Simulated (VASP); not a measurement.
# SnAs2 (F-43m) in VASP: further runs

The runs below take SnAs2 through single point, relaxation of cell and atoms, with PBE.

All numbers are computed with VASP 6.6.1; they aren't measurements. Logs are shortened: lines on timing, memory, paths and dates and some standing lists are left out, and cuts for length are marked.

## (1) The cell of the first run

It takes space group F-43m (No. 216, cubic). The conventional cell has a = 6.760 Å, b = 6.760 Å, c = 6.760 Å, α = 90.00°, β = 90.00°, γ = 90.00°. Sn (site symmetry -43m) has 10 As at 2.93 to 3.38 Å within 3.9 Å. As (site symmetry -43m) has 4 As at 2.93 Å and 6 Sn at 3.38 Å within 3.9 Å. As (site symmetry -43m) has 4 Sn at 2.93 Å and 4 As at 2.93 Å within 3.9 Å.

The cell was generated, and may not be a known phase.

## (2) Single point, PBE

File INCAR:

```
PREC     = Accurate       # precision mode
ENCUT    = 520            # plane-wave cutoff, eV
EDIFF    = 1E-6           # SCF threshold, eV
ISMEAR   = 0              # smearing method
SIGMA    = 0.1            # smearing width, eV
LREAL    = False          # projectors in reciprocal space
LASPH    = True           # aspherical terms in the spheres
NELM     = 60             # most SCF steps
ALGO     = Normal         # electronic algorithm
ISIF     = 2              # what is computed and relaxed
LWAVE    = False          # write WAVECAR
LCHARG   = False          # write CHGCAR
GGA      = PE             # functional
NBANDS   = 19             # bands
```

File KPOINTS:

```
Automatic mesh
0
Gamma
  4 4 4
```

File POSCAR:

```
SnAs2
1.0
    0.0000000000      3.3798144699      3.3798144699
    3.3798144699      0.0000000000      3.3798144699
    3.3798144699      3.3798144699      0.0000000000
Sn As
1 2
Direct
    0.0000000000      0.0000000000      0.0000000000
    0.5000000000      0.5000000000      0.5000000000
    0.2500000000      0.2500000000      0.2500000000
```

Potentials or basis: VASP PAW PBE potentials, release 64 (Sn_d, As).

The run is started by

```console
cat potpaw_PBE.64/Sn_d/POTCAR potpaw_PBE.64/As/POTCAR > POTCAR
mpirun -np 1 vasp_std > vasp.out
```

OUTCAR:

```text
PREC = Accurate
   ENCUT = 520
   EDIFF = 1E-6
   ISMEAR = 0
   LREAL = False
   LASPH = True
   NELM = 60
   ISIF = 2
   GGA = PE

 ion  position               nearest neighbor table
   1  0.000  0.000  0.000-   3 2.93   3 2.93   3 2.93   3 2.93
   2  0.500  0.500  0.500-
   3  0.250  0.250  0.250-   1 2.93   1 2.93   1 2.93   1 2.93

  LATTYP: Found a face centered cubic cell.
 ALAT       =     6.7596289398

  Lattice vectors:

 A1 = (   0.0000000000,   3.3798144699,   3.3798144699)
 A2 = (   3.3798144699,   0.0000000000,   3.3798144699)
 A3 = (   3.3798144699,   3.3798144699,   0.0000000000)

Analysis of symmetry for initial positions (statically):
=====================================================================
 Subroutine PRICEL returns:
 Original cell was already a primitive cell.

 Routine SETGRP: Setting up the symmetry group for a
 face centered cubic supercell.

 Subroutine GETGRP returns: Found 24 space group operations
 (whereof 24 operations were pure point group operations)
 out of a pool of 48 trial point group operations.

The static configuration has the point symmetry T_d .

Analysis of symmetry for dynamics (positions and initial velocities):
=====================================================================
 Subroutine PRICEL returns:
 Original cell was already a primitive cell.

 Routine SETGRP: Setting up the symmetry group for a
 face centered cubic supercell.

 Subroutine GETGRP returns: Found 24 space group operations
 (whereof 24 operations were pure point group operations)
 out of a pool of 48 trial point group operations.

The dynamic configuration has the point symmetry T_d .

 Subroutine INISYM returns: Found 24 space group operations
 (whereof 24 operations are pure point group operations),
 and found     1 'primitive' translations

----------------------------------------------------------------------------------------

                                     Primitive cell

  volume of cell :      77.2162

  direct lattice vectors                    reciprocal lattice vectors
     0.000000000  3.379814470  3.379814470    -0.147937114  0.147937114  0.147937114
     3.379814470  0.000000000  3.379814470     0.147937114 -0.147937114  0.147937114
     3.379814470  3.379814470  0.000000000     0.147937114  0.147937114 -0.147937114

  length of vectors
     4.779779462  4.779779462  4.779779462     0.256234599  0.256234599  0.256234599

  position of ions in fractional coordinates (direct lattice)
     0.000000000  0.000000000  0.000000000
     0.500000000  0.500000000  0.500000000
     0.250000000  0.250000000  0.250000000

  ion indices of the primitive-cell ions
   primitive index   ion index
                 1           1
                 2           2
                 3           3

----------------------------------------------------------------------------------------

 KPOINTS: Automatic mesh

Automatic generation of k-mesh.
 Grid dimensions read from file:
 generate k-points for:    4    4    4

 Generating k-lattice:

  Cartesian coordinates                     Fractional coordinates (reciprocal lattice)
    -0.036984279  0.036984279  0.036984279     0.250000000  0.000000000  0.000000000
     0.036984279 -0.036984279  0.036984279     0.000000000  0.250000000  0.000000000
     0.036984279  0.036984279 -0.036984279     0.000000000  0.000000000  0.250000000

  Length of vectors
     0.064058650  0.064058650  0.064058650

  Shift w.r.t. Gamma in fractional coordinates (k-lattice)
     0.000000000  0.000000000  0.000000000

 Subroutine IBZKPT returns following result:
 ===========================================

 Found      8 irreducible k-points:

 Following reciprocal coordinates:
            Coordinates               Weight
  0.000000  0.000000  0.000000      1.000000
  0.250000  0.000000  0.000000      8.000000
  0.500000  0.000000  0.000000      4.000000
  0.250000  0.250000  0.000000      6.000000
  0.500000  0.250000  0.000000     24.000000
 -0.250000  0.250000  0.000000     12.000000
  0.500000  0.500000  0.000000      3.000000
[... 50 lines left out ...]
  band No.  band energies     occupation
      1     -16.1494      2.00000
      2     -16.1409      2.00000
      3     -16.1402      2.00000
      4     -16.1314      2.00000
      5     -16.1277      2.00000
      6      -6.4200      2.00000
      7      -4.7185      2.00000
      8      -1.9482      2.00000
      9       1.1037      2.00000
     10       1.6319      2.00000
     11       3.9512      2.00000
     12       5.2582      1.59933
     13       6.1053      0.00000
     14       7.4585      0.00000
     15       8.5452      0.00000
     16       9.2899      0.00000
     17       9.6044      0.00000
     18      12.6391      0.00000
     19      13.0078      0.00000

 k-point     6 :      -0.2500    0.2500    0.0000
  band No.  band energies     occupation
      1     -16.1477      2.00000
      2     -16.1421      2.00000
      3     -16.1417      2.00000
      4     -16.1293      2.00000
      5     -16.1292      2.00000
      6      -6.7798      2.00000
      7      -4.3186      2.00000
      8      -1.8412      2.00000
      9       1.7999      2.00000
     10       2.0194      2.00000
     11       3.4269      2.00000
     12       5.1665      1.96742
     13       5.5609      0.00058
     14       7.4755      0.00000
     15       7.6045      0.00000
     16       8.4193      0.00000
     17      10.1969      0.00000
     18      11.7633      0.00000
     19      13.4520      0.00000

 k-point     7 :       0.5000    0.5000    0.0000
  band No.  band energies     occupation
      1     -16.1524      2.00000
      2     -16.1384      2.00000
      3     -16.1384      2.00000
      4     -16.1339      2.00000
      5     -16.1263      2.00000
      6      -5.7977      2.00000
      7      -5.3637      2.00000
      8      -1.6552      2.00000
      9       0.6025      2.00000
     10       0.6025      2.00000
     11       3.1422      2.00000
     12       7.0316      0.00000
     13       7.6527      0.00000
     14       7.6527      0.00000
     15       9.3103      0.00000
     16       9.7452      0.00000
     17       9.7452      0.00000
     18      11.9259      0.00000
     19      13.4813      0.00000

 k-point     8 :      -0.2500    0.5000    0.2500
  band No.  band energies     occupation
      1     -16.1494      2.00000
      2     -16.1415      2.00000
      3     -16.1385      2.00000
      4     -16.1319      2.00000
      5     -16.1280      2.00000
      6      -5.7826      2.00000
      7      -5.2692      2.00000
      8      -2.3903      2.00000
      9       0.2285      2.00000
     10       3.2142      2.00000
     11       3.5641      2.00000
     12       4.4068      2.00000
     13       6.6891      0.00000
     14       8.4843      0.00000
     15       8.5104      0.00000
     16       9.4348      0.00000
     17       9.6729      0.00000
     18      13.3014      0.00000
     19      13.4176      0.00000

------------------------ aborting loop because EDIFF is reached ----------------------------------------

  FORCE on cell =-STRESS in cart. coord.  units (eV):
  Direction    XX          YY          ZZ          XY          YZ          ZX
  --------------------------------------------------------------------------------------
  -------------------------------------------------------------------------------------
  Total       -0.0457118     -0.0457118     -0.0457118      0.0000000     -0.0000000     -0.0000000
  in kB       -0.9484837     -0.9484837     -0.9484837      0.0000000     -0.0000000     -0.0000000
  external PRESSURE =      -0.9484837 kB  Pullay stress =       0.0000000 kB

 VOLUME and BASIS-vectors are now :
 -----------------------------------------------------------------------------
  energy-cutoff  :      520.00
  volume of cell :       77.22
      direct lattice vectors                 reciprocal lattice vectors
     0.000000000  3.379814470  3.379814470    -0.147937114  0.147937114  0.147937114
     3.379814470  0.000000000  3.379814470     0.147937114 -0.147937114  0.147937114
     3.379814470  3.379814470  0.000000000     0.147937114  0.147937114 -0.147937114

 POSITION                                       TOTAL-FORCE (eV/Angst)
 -----------------------------------------------------------------------------------
      0.00000      0.00000      0.00000        -0.000000     -0.000000     -0.000000
      3.37981      3.37981      3.37981         0.000000      0.000000      0.000000
      1.68991      1.68991      1.68991         0.000000      0.000000      0.000000
 -----------------------------------------------------------------------------------
    total drift:                               -0.000000     -0.000000     -0.000000

  FREE ENERGIE OF THE ION-ELECTRON SYSTEM (eV)
  ---------------------------------------------------
  free  energy   TOTEN  =       -12.1958304916 eV

  energy  without entropy=      -12.1798622713  energy(sigma->0) =      -12.18784638
```

Wall time 8.9 s (1 thread of Intel Xeon 6975P-C (Granite Rapids), shared host); peak memory 0.2 GiB.

What came out:

| Item | Value |
| --- | --- |
| Free energy | -12.1958 eV |
| Pressure | -0.1 GPa |
| Band gap on the k mesh | zero (bands 12 and 13 overlap by 3.31 eV) |

Levels at points of the mesh, in eV from the Fermi level:
```
           k point  band 8  band 9  band 10  band 11  band 12  band 13  band 14  band 15  band 16  band 17
(0.00, 0.00, 0.00)   -4.40   -2.39    -2.39    -2.39    -1.59    -1.59    -1.59     3.19     3.19     3.19
(0.50, 0.00, 0.00)   -6.68   -3.40    -3.40    -0.98    -0.81    -0.81     1.72     3.73     3.74     3.74
(0.50, 0.50, 0.00)   -6.97   -4.72    -4.72    -2.18     1.71     2.34     2.34     3.99     4.43     4.43
```

Caveat: the k points lie up to 0.40 Å⁻¹ apart, too coarse for converged energies and pressures of a metal; spin-orbit coupling is left out, which moves the levels of the heavy elements.

## (3) Single point, PBE

This run uses another cell than the first one, of 27.48 Å³/atom.

File INCAR:

```
SYSTEM = SnAs2
PREC = Accurate ; ENCUT = 520
EDIFF = 1E-6 ; ISMEAR = 0
SIGMA = 0.1 ; LREAL = .False.
LASPH = .True. ; NELM = 60
ALGO = Normal ; ISIF = 2
LWAVE = .False. ; LCHARG = .False.
GGA = PE ; NBANDS = 19
```

File KPOINTS:

```
regular mesh
0
Gamma
  4 4 4
  0 0 0
```

File POSCAR:

```
SnAs2
1.0
    0.0000000000      3.4542358000      3.4542358000
    3.4542358000      0.0000000000      3.4542358000
    3.4542358000      3.4542358000      0.0000000000
Sn As
1 2
Direct
    0.0000000000      0.0000000000      0.0000000000
    0.5000000000      0.5000000000      0.5000000000
    0.2500000000      0.2500000000      0.2500000000
```

Potentials or basis: VASP PAW PBE potentials, release 64 (Sn_d, As).

The run is started by

```console
cat potpaw_PBE.64/Sn_d/POTCAR potpaw_PBE.64/As/POTCAR > POTCAR
mpirun -np 1 vasp_std > vasp.out
```

Wall time 8.8 s (1 thread of Intel Xeon 6975P-C (Granite Rapids), shared host); peak memory 0.2 GiB.

Results (log left out):

```
Free energy            : -12.1409 eV
Pressure               : -3.1 GPa
Band gap on the k mesh : zero (bands 12 and 13 overlap by 2.88 eV)
```

Levels at points of the mesh, in eV from the Fermi level:
```
           k point  band 8  band 9  band 10  band 11  band 12  band 13  band 14  band 15  band 16  band 17
(0.00, 0.00, 0.00)   -4.62   -2.20    -2.20    -2.20    -1.45    -1.45    -1.45     3.09     3.09     3.09
(0.50, 0.00, 0.00)   -6.63   -3.15    -3.15    -1.07    -0.69    -0.69     1.49     3.55     3.55     3.56
(0.50, 0.50, 0.00)   -6.86   -4.38    -4.38    -2.03     1.44     2.17     2.17     3.76     4.20     4.20
```

Caveat: the k points lie up to 0.39 Å⁻¹ apart, too coarse for converged energies and pressures of a metal; spin-orbit coupling is left out, which moves the levels of the heavy elements.

## (4) Relaxation of cell and atoms, PBE

This run uses another cell than the first one, of 27.48 Å³/atom.

File INCAR:

```
  ALGO = Normal
  EDIFF = 1E-7
  EDIFFG = -0.04
  ENCUT = 600
  GGA = PE
  IBRION = 2
  ISIF = 3
  ISMEAR = 0
  LASPH = True
  LCHARG = False
  LREAL = False
  LWAVE = False
  NELM = 100
  NSW = 90
  PREC = Accurate
  SIGMA = 0.1
```

File KPOINTS:

```
k-points
0
Gamma
  4 4 4
```

POSCAR is that of step 3.

The run is started by

```console
cat potpaw_PBE.64/Sn_d/POTCAR potpaw_PBE.64/As/POTCAR > POTCAR
mpirun -np 1 vasp_std > vasp.out
```

Run time: 32 s. Hardware: 1 thread of Intel Xeon 6975P-C (Granite Rapids), shared host; peak memory 0.25 GiB.

The run converged. Its results:

```
Free energy                           : -12.1961 eV
Relaxed volume                        : 25.70 Å³/atom
Relaxed cell                          : a = 4.778 Å, b = 4.778 Å, c = 4.778 Å, α = 60.00°, β = 60.00°, γ = 60.00°
Space group after relaxing (to 0.1 Å) : F-43m (No. 216)
Energy gained by relaxing             : 18.4 meV/atom
Ionic steps                           : 3
Pressure after relaxing               : 0.0 GPa
Band gap on the k mesh                : zero (bands 12 and 13 overlap by 3.32 eV)
```

The path:
| step | energy change (eV) | largest force (eV/Å) | pressure (GPa) | volume (Å³) |
| --- | --- | --- | --- | --- |
| 1 | 0.0000 | 0.0000 | -3.11 | 82.43 |
| 2 | -0.0533 | 0.0000 | 0.66 | 76.22 |
| 3 | -0.0551 | 0.0000 | 0.00 | 77.11 |

Final structure:
```
CELL_PARAMETERS angstrom
0.00000 3.37826 3.37826
3.37826 0.00000 3.37826
3.37826 3.37826 0.00000
ATOMIC_POSITIONS crystal
Sn 0.00000 0.00000 0.00000
As 0.50000 0.50000 0.50000
As 0.25000 0.25000 0.25000
```

Levels at points of the mesh, in eV from the Fermi level:
```
           k point  band 8  band 9  band 10  band 11  band 12  band 13  band 14  band 15  band 16
(0.00, 0.00, 0.00)   -4.39   -2.39    -2.39    -2.39    -1.60    -1.60    -1.60     3.20     3.20
(0.50, 0.00, 0.00)   -6.68   -3.40    -3.40    -0.97    -0.81    -0.81     1.72     3.73     3.74
(0.50, 0.50, 0.00)   -6.98   -4.72    -4.72    -2.18     1.72     2.34     2.34     4.00     4.43
```

Caveat: the k points lie up to 0.40 Å⁻¹ apart in the final cell, too coarse for converged energies and pressures of a metal; spin-orbit coupling is left out, which moves the levels of the heavy elements.

## (5) Single point, PBE

This run uses another cell than the first one, of 25.50 Å³/atom.

File INCAR:

```
SYSTEM = SnAs2
PREC = Accurate
ENCUT = 520
EDIFF = 1E-7
ISMEAR = 0
SIGMA = 0.1
LREAL = .FALSE.
LASPH = .TRUE.
NELM = 100
ALGO = Normal
ISIF = 2
LWAVE = .FALSE.
LCHARG = .FALSE.
GGA = PE
NBANDS = 19
```

File KPOINTS:

```
Automatic mesh
0
G
  12 12 12
  0 0 0
```

File POSCAR:

```
SnAs2
1.0
    0.0000000000      3.3694205472      3.3694205472
    3.3694205472      0.0000000000      3.3694205472
    3.3694205472      3.3694205472      0.0000000000
Sn As
1 2
Direct
    0.0000000000      0.0000000000      0.0000000000
    0.5000000000      0.5000000000      0.5000000000
    0.7500000000      0.7500000000      0.7500000000
```

The run is started by

```console
cat potpaw_PBE.64/Sn_d/POTCAR potpaw_PBE.64/As/POTCAR > POTCAR
mpirun -np 1 vasp_std > vasp.out
```

Run time: 50 s. Hardware: 1 thread of Intel Xeon 6975P-C (Granite Rapids), shared host; peak memory 0.26 GiB.

It converged, with:

* Free energy: -12.1354 eV
* Pressure: 0.0 GPa
* Band gap on the k mesh: zero (bands 12 and 13 overlap by 3.37 eV)

Levels at points of the mesh, in eV from the Fermi level:
| k point | band 8 | band 9 | band 10 | band 11 | band 12 | band 13 | band 14 | band 15 | band 16 | band 17 |
| --- | --- | --- | --- | --- | --- | --- | --- | --- | --- | --- |
| (0.00, 0.00, 0.00) | -4.45 | -2.48 | -2.48 | -2.48 | -1.68 | -1.68 | -1.68 | 3.14 | 3.14 | 3.14 |
| (0.50, 0.00, 0.00) | -6.76 | -3.49 | -3.49 | -1.03 | -0.89 | -0.89 | 1.69 | 3.68 | 3.70 | 3.70 |
| (0.50, 0.50, 0.00) | -7.07 | -4.83 | -4.83 | -2.26 | 1.69 | 2.30 | 2.30 | 3.97 | 4.39 | 4.39 |

Caveat: spin-orbit coupling is left out, which moves the levels of the heavy elements.

## (6) Relaxation of cell and atoms, PBE

File INCAR:

```
SYSTEM = SnAs2
PREC     = Accurate       ! precision mode
ENCUT    = 600            ! plane-wave cutoff, eV
EDIFF    = 1E-6           ! SCF threshold, eV
ISMEAR   = 0              ! smearing method
SIGMA    = 0.1            ! smearing width, eV
LREAL    = .FALSE.        ! projectors in reciprocal space
LASPH    = .TRUE.         ! aspherical terms in the spheres
NELM     = 60             ! most SCF steps
ALGO     = Normal         ! electronic algorithm
ISIF     = 3              ! what is computed and relaxed
LWAVE    = .FALSE.        ! write WAVECAR
LCHARG   = .FALSE.        ! write CHGCAR
GGA      = PE             ! functional
IBRION   = 2              ! ionic algorithm
NSW      = 100            ! ionic steps
EDIFFG   = -0.01          ! ionic threshold
```

File KPOINTS:

```
regular mesh
0
G
  12 12 12
  0 0 0
```

File POSCAR:

```
SnAs2
1.0
    0.0000000000      3.3798144699      3.3798144699
    3.3798144699      0.0000000000      3.3798144699
    3.3798144699      3.3798144699      0.0000000000
Sn As
1 2
Direct
    0.0000000000      0.0000000000      0.0000000000
    0.5000000000      0.5000000000      0.5000000000
    0.7500000000      0.7500000000      0.7500000000
```

Potentials or basis: VASP PAW PBE potentials, release 64 (Sn_d, As).

The run is started by

```console
cat potpaw_PBE.64/Sn_d/POTCAR potpaw_PBE.64/As/POTCAR > POTCAR
mpirun -np 1 vasp_std > vasp.out
```

Run time: 2 min. Hardware: 1 thread of Intel Xeon 6975P-C (Granite Rapids), shared host; peak memory 0.32 GiB.

Results (log left out):

```yaml
Free_energy: -12.1355 eV
Relaxed_volume: 25.52 Å³/atom
Relaxed_cell: a = 4.766 Å, b = 4.766 Å, c = 4.766 Å, α = 60.00°, β = 60.00°, γ = 60.00°
Space_group_after_relaxing_to_0.1_Å: F-43m (No. 216)
Energy_gained_by_relaxing: 0.3 meV/atom
Ionic_steps: 3
Pressure_after_relaxing: 0.0 GPa
Band_gap_on_the_k_mesh: zero (bands 12 and 13 overlap by 3.36 eV)
```

The path:
```
step  energy change (eV)  largest force (eV/Å)  pressure (GPa)  volume (Å³)
   1              0.0000                0.0000           -0.44        77.22
   2             -0.0008                0.0000            0.08        76.43
   3             -0.0009                0.0000            0.01        76.57
```

Final structure:
```
Sn As
1.0
     0.00000    3.37034    3.37034
     3.37034    0.00000    3.37034
     3.37034    3.37034    0.00000
Sn As
1 2
Direct
  0.00000 0.00000 0.00000
  0.50000 0.50000 0.50000
  0.75000 0.75000 0.75000
```

Levels at points of the mesh, in eV from the Fermi level:
```tsv
k point	band 9	band 10	band 11	band 12	band 13	band 14	band 15	band 16
(0.00, 0.00, 0.00)	-2.47	-2.47	-2.47	-1.68	-1.68	-1.68	3.14	3.14
(0.50, 0.00, 0.00)	-3.49	-3.49	-1.03	-0.89	-0.89	1.69	3.68	3.69
(0.50, 0.50, 0.00)	-4.82	-4.82	-2.26	1.68	2.30	2.30	3.96	4.38
```

Caveat: spin-orbit coupling is left out, which moves the levels of the heavy elements.

## (7) Overview

```tsv
task	cell	k mesh	cutoff (eV)	gap on the mesh (eV)	pressure (GPa)	relaxed volume (Å³/atom)
single point	a = 4.780 Å, angles 60.0°, 3 atoms	4 × 4 × 4	520	none	-0.1	-
single point	a = 4.885 Å, angles 60.0°, 3 atoms	4 × 4 × 4	520	none	-3.1	-
relaxation of cell and atoms	relaxed from a = 4.885 Å, angles 60.0°, 3 atoms	4 × 4 × 4	600	none	0.0	25.70
single point	a = 4.765 Å, angles 60.0°, 3 atoms	12 × 12 × 12	520	none	0.0	-
relaxation of cell and atoms	relaxed from a = 4.780 Å, angles 60.0°, 3 atoms	12 × 12 × 12	600	none	0.0	25.52
```

Alike in all rows: level PBE; potentials or basis VASP PAW PBE potentials, release 64 (Sn_d, As); no spin polarisation; smearing gaussian 0.1 eV.

Caveats: some runs use coarse meshes; spin-orbit coupling is left out, which moves the levels of the heavy elements.

Total energies depend on the potentials used, so only differences within one code and one set of settings carry meaning.
